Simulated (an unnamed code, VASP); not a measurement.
## Re in VASP and in the unnamed code

```
CELL_PARAMETERS angstrom
0.00000 2.00462 1.97500
1.97500 0.00000 1.97500
1.97500 2.00462 0.00000
ATOMIC_POSITIONS crystal
Re 0.00000 0.00000 0.00000
```

Change from the starting cell: strain +0.0150 x Voigt [0, 1, 0, 0, 0, 0], atoms carried along.

Alike in both runs: task single point; functional r2SCAN; k mesh 20 × 20 × 20; occupations gaussian, width 0.15 eV; no spin polarisation.

```csv
,VASP,unnamed code
version,VASP 6.6.1,unnamed code
potentials or method,"VASP PAW PBE potentials, release 64 (Re)","scalar-relativistic, plane waves, PAW"
plane-wave cutoff (eV),520,500
valence electrons in the cell,7,15
```

```csv
,VASP,unnamed code,unnamed code less VASP
gap on the k mesh at the Fermi level (eV),none,none,-
pressure (GPa),-20.3,-19.9,+0.36
"traceless stress, the component that is largest in VASP (GPa)",-2.58,-2.59,-0.018
```

VASP's potentials were made for PBE, not for r2SCAN. A gap of «none» marks a metal or a gap that the smearing closes. VASP's potentials hold 7 valence electrons a cell and the unnamed code's 15, so a difference there can come from the potentials and not from the codes.

Spin-orbit coupling is off throughout.

Run times:

- unnamed code: 6.8 s of wall time on 1 thread of a virtual AMD Turin (Zen 5), started by `dft run input.yaml --threads 1 --pin off --max-ram 2560MiB --backend cpu --events-out ev --progress --plain --runs-dir out`.

Each time is that of a single run on a shared host, so it is rough. A time includes anything else that the run computed. The unnamed code was a development build. These times show the scale of the cost.
